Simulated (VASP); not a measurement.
# Mg2O3 (Cmcm) in VASP: notebook, part 2 of 2

VASP 6.6.1. Earlier steps stand in the parts before.

### 4 Relaxation of cell and atoms, PBE

This run uses another cell than the first one, of 9.91 Å³/atom.

File INCAR:

```
PREC = Accurate
ENCUT = 600
EDIFF = 1E-7
ISMEAR = 0
SIGMA = 0.2
LREAL = F
LASPH = T
NELM = 80
ALGO = Normal
ISIF = 3
LWAVE = F
LCHARG = F
GGA = PE
IBRION = 2
NSW = 36
EDIFFG = -0.08
```

File KPOINTS:

```
Automatic mesh
0
Gamma
  6 6 3
```

File POSCAR:

```
Mg2O3
1.0
    1.4602234500     -4.7709303000      0.0000000000
    1.4602234500      4.7709303000      0.0000000000
    0.0000000000      0.0000000000      7.1096872500
Mg O
4 6
Direct
    0.2441659600      0.7558340400      0.7500000000
    0.7558340400      0.2441659600      0.2500000000
    0.5000000000      0.5000000000      0.0000000000
    0.5000000000      0.5000000000      0.5000000000
    0.5991685400      0.4008314600      0.7500000000
    0.8568716600      0.1431283400      0.9295033800
    0.4008314600      0.5991685400      0.2500000000
    0.1431283400      0.8568716600      0.0704966200
    0.8568716600      0.1431283400      0.5704966200
    0.1431283400      0.8568716600      0.4295033800
```

Potentials or basis: VASP PAW PBE potentials, release 64 (Mg, O).

Command:

```sh
> cat potpaw_PBE.64/Mg/POTCAR potpaw_PBE.64/O/POTCAR > POTCAR
> mpirun -np 1 vasp_std > vasp.out
```

OUTCAR:

```text
PREC = Accurate
   ENCUT = 600
   EDIFF = 1E-7
   ISMEAR = 0
   LREAL = F
   LASPH = T
   NELM = 80
   ISIF = 3
   GGA = PE
   IBRION = 2
   NSW = 36
   EDIFFG = -0.08

 ion  position               nearest neighbor table
   1  0.244  0.756  0.750-   5 2.01   5 2.01   6 2.22   6 2.22   9 2.22   9 2.22  10 2.47   8 2.47
                             4 3.02   3 3.02   3 3.27   3 3.27   4 3.27   4 3.27
   2  0.756  0.244  0.250-   7 2.01   7 2.01  10 2.22   8 2.22   8 2.22  10 2.22   9 2.47   6 2.47
                             4 3.02   3 3.02   4 3.27   4 3.27   3 3.27   3 3.27
   3  0.500  0.500  0.000-   5 2.01   7 2.01   8 2.06   6 2.06   8 2.06   6 2.06   1 3.02   2 3.02
                             1 3.27   2 3.27   2 3.27   1 3.27   4 3.55   4 3.55
   4  0.500  0.500  0.500-   5 2.01   7 2.01  10 2.06   9 2.06  10 2.06   9 2.06   1 3.02   2 3.02
                             1 3.27   2 3.27   2 3.27   1 3.27   3 3.55   3 3.55
   5  0.599  0.401  0.750-   1 2.01   1 2.01   4 2.01   3 2.01
[... 441 lines left out ...]

 E-fermi :   3.5948     XC(G=0): -10.4904

 val. band max:        2.6396202340   @ k =   0.5000   0.5000   0.3333
 cond. band min:       5.3698006540   @ k =   0.0000   0.0000   0.3333
 fundamental gap:      2.7301804200
 Fermi energy:         3.5948044034

 k-point     1 :       0.0000    0.0000    0.0000
  band No.  band energies     occupation
      1     -18.0517      2.00000
      2     -17.8595      2.00000
      3     -13.2277      2.00000
      4     -13.2004      2.00000
      5     -12.8253      2.00000
      6     -12.4289      2.00000
[... 733 lines left out ...]
     27      10.8639      0.00000
     28      11.5793      0.00000

 [... further k-points ...]

------------------------ aborting loop because EDIFF is reached ----------------------------------------

  FORCE on cell =-STRESS in cart. coord.  units (eV):
  Direction    XX          YY          ZZ          XY          YZ          ZX
  --------------------------------------------------------------------------------------
  -------------------------------------------------------------------------------------
  Total       -0.0711202      0.0357200      0.0532047      0.0000000     -0.0000000      0.0000000
  in kB       -1.1216610      0.5633527      0.8391102      0.0000000     -0.0000000      0.0000000
  external PRESSURE =       0.0936006 kB  Pullay stress =       0.0000000 kB
[... 25 lines left out ...]
  FREE ENERGIE OF THE ION-ELECTRON SYSTEM (eV)
  ---------------------------------------------------
  free  energy   TOTEN  =       -55.3954844582 eV

  energy  without entropy=      -55.3954844582  energy(sigma->0) =      -55.39548446

 reached required accuracy - stopping structural energy minimisation
```

CONTCAR:

```text
Mg2O3
   1.00000000000000
     1.5083694187296535   -5.2497559092071908    0.0000000000000000
     1.5083694187296535    5.2497559092071908   -0.0000000000000000
     0.0000000000000000    0.0000000000000000    6.4145340106897963
  Mg              O
     4     6
Direct
     0.2321367333932517    0.7678632666067483    0.7500000000000000
     0.7678632666067483    0.2321367333932517    0.2500000000000000
     0.5000000000000000    0.5000000000000000    0.0000000000000000
     0.5000000000000000    0.5000000000000000    0.5000000000000000
     0.6106894414401050    0.3893105585598950    0.7500000000000000
     0.8719069304587587    0.1280930695412411    0.8707801382063475
     0.3893105585598950    0.6106894414401050    0.2500000000000000
     0.1280930695412411    0.8719069304587587    0.1292198617936525
     0.8719069304587587    0.1280930695412411    0.6292198617936525
     0.1280930695412411    0.8719069304587587    0.3707801382063475

  0.00000000E+00  0.00000000E+00  0.00000000E+00
  0.00000000E+00  0.00000000E+00  0.00000000E+00
  0.00000000E+00  0.00000000E+00  0.00000000E+00
  0.00000000E+00  0.00000000E+00  0.00000000E+00
  0.00000000E+00  0.00000000E+00  0.00000000E+00
  0.00000000E+00  0.00000000E+00  0.00000000E+00
  0.00000000E+00  0.00000000E+00  0.00000000E+00
  0.00000000E+00  0.00000000E+00  0.00000000E+00
  0.00000000E+00  0.00000000E+00  0.00000000E+00
  0.00000000E+00  0.00000000E+00  0.00000000E+00
```

Run time: 19 min. Hardware: 1 thread of Intel Xeon 6975P-C (Granite Rapids), shared host; peak memory 0.35 GiB.

What came out:

| Item | Value |
| --- | --- |
| Free energy | -55.3955 eV |
| Relaxed volume | 10.16 Å³/atom |
| Relaxed cell | a = 5.462 Å, b = 5.462 Å, c = 6.415 Å, α = 90.00°, β = 90.00°, γ = 147.94° |
| Space group after relaxing (to 0.1 Å) | Cmcm (No. 63) |
| Energy gained by relaxing | 312.2 meV/atom |
| Ionic steps | 23 |
| Pressure after relaxing | 0.0 GPa |
| Largest force after relaxing | 0.059 eV/Å |
| Band gap on the k mesh | 2.73 eV (least direct gap 2.76 eV) |

Forces in eV/Å, atoms in the order of the input:
```
Mg   0.000 -0.059  0.000
Mg   0.000  0.059  0.000
Mg   0.000  0.000  0.000
Mg   0.000  0.000  0.000
O    0.000 -0.022  0.000
O    0.000 -0.032  0.031
O    0.000  0.022  0.000
O    0.000  0.032 -0.031
O    0.000 -0.032 -0.031
O    0.000  0.032  0.031
```

Step by step:
| step | energy change (eV) | largest force (eV/Å) | pressure (GPa) | volume (Å³) |
| --- | --- | --- | --- | --- |
| 1 | 0.0000 | 1.0122 | 3.16 | 99.06 |
| 2 | -0.3865 | 1.0621 | -1.46 | 101.84 |
| 3 | -0.9170 | 1.4432 | -8.85 | 108.74 |
| 4 | -1.1389 | 1.5685 | -8.50 | 108.37 |
| 5 | -1.7233 | 1.8968 | -6.63 | 107.15 |
| 6 | 0.0415 | 7.3512 | 8.89 | 104.14 |
| 7 | -1.7703 | 1.9471 | -6.21 | 106.86 |
| 8 | -1.7737 | 2.1432 | -1.75 | 105.57 |
| 9 | -1.8661 | 2.0285 | -4.85 | 106.36 |
| 10 | -1.8766 | 2.0638 | -4.06 | 106.12 |
| 11 | -2.2121 | 1.9460 | -2.15 | 104.44 |
| 12 | -2.3842 | 2.0297 | 1.73 | 102.21 |
| 13 | -2.7298 | 1.6518 | 1.47 | 101.51 |
| 14 | -2.9806 | 1.0206 | 3.00 | 100.10 |
| 15 | -2.9858 | 1.0971 | 2.61 | 100.30 |
| 16 | -3.0608 | 0.5066 | 0.64 | 101.08 |
| 17 | -3.0804 | 0.3281 | -0.91 | 101.78 |
| 18 | -3.0932 | 0.2774 | -0.56 | 101.56 |
| 19 | -3.1132 | 0.1297 | 0.50 | 100.88 |
| 20 | -3.1139 | 0.1752 | 0.77 | 100.73 |
| 21 | -3.1187 | 0.1094 | 0.41 | 101.06 |
| 22 | -3.1210 | 0.0881 | -0.04 | 101.51 |
| 23 | -3.1221 | 0.0591 | 0.01 | 101.59 |

Final structure:
```yaml
crystal:
  lattice:
    - [1.50837, -5.24976, 0.00000]
    - [1.50837, 5.24976, 0.00000]
    - [0.00000, 0.00000, 6.41453]
  atoms:
    - { symbol: Mg, position: [0.23214, 0.76786, 0.75000] }
    - { symbol: Mg, position: [0.76786, 0.23214, 0.25000] }
    - { symbol: Mg, position: [0.50000, 0.50000, 0.00000] }
    - { symbol: Mg, position: [0.50000, 0.50000, 0.50000] }
    - { symbol: O, position: [0.61069, 0.38931, 0.75000] }
    - { symbol: O, position: [0.87191, 0.12809, 0.87078] }
    - { symbol: O, position: [0.38931, 0.61069, 0.25000] }
    - { symbol: O, position: [0.12809, 0.87191, 0.12922] }
    - { symbol: O, position: [0.87191, 0.12809, 0.62922] }
    - { symbol: O, position: [0.12809, 0.87191, 0.37078] }
```

Levels at points of the mesh, in eV from the valence-band top:
| k point | band 19 | band 20 | band 21 | band 22 | band 23 | band 24 | band 25 | band 26 |
| --- | --- | --- | --- | --- | --- | --- | --- | --- |
| (0.00, 0.00, 0.00) | -0.43 | -0.32 | -0.32 | -0.25 | 3.30 | 3.73 | 4.56 | 6.58 |
| (0.50, 0.00, 0.00) | -1.09 | -0.72 | -0.55 | -0.40 | 2.99 | 3.10 | 8.41 | 8.41 |
| (0.50, 0.50, 0.00) | -0.45 | -0.31 | -0.29 | -0.22 | 3.53 | 3.58 | 6.07 | 6.74 |

Caveat: the relaxation stopped at a loose force limit of 0.08 eV/Å, so its end isn't a converged minimum. A k mesh can miss the band edges.

### 5 Overview

```tsv
task	cell	k mesh	cutoff (eV)	smearing	gap on the mesh (eV)	pressure (GPa)	largest force (eV/Å)
single point	a = 5.466, b = 5.466, c = 6.417 Å, angles 90.0, 90.0, 148.0°, 10 atoms, atomic positions A	6 × 6 × 3	520	gaussian 0.2 eV	2.78	0.1	0.15
single point	a = 5.475, b = 5.475, c = 6.422 Å, angles 90.0, 90.0, 147.9°, 10 atoms, atomic positions B	8 × 8 × 4	520	gaussian 0.02 eV	2.56	-0.4	0.13
relaxation of cell and atoms	relaxed from a = 4.989, b = 4.989, c = 7.110 Å, angles 90.0, 90.0, 146.0°, 10 atoms, atomic positions C	6 × 6 × 3	600	gaussian 0.2 eV	2.73	0.0	0.06
```

Alike in all rows: level PBE; potentials or basis VASP PAW PBE potentials, release 64 (Mg, O); no spin polarisation.

Caveats: the relaxation stopped at a loose force limit of 0.08 eV/Å, so its end isn't a converged minimum (at least some runs).

Absolute energies hang on the potentials; compare differences alone.
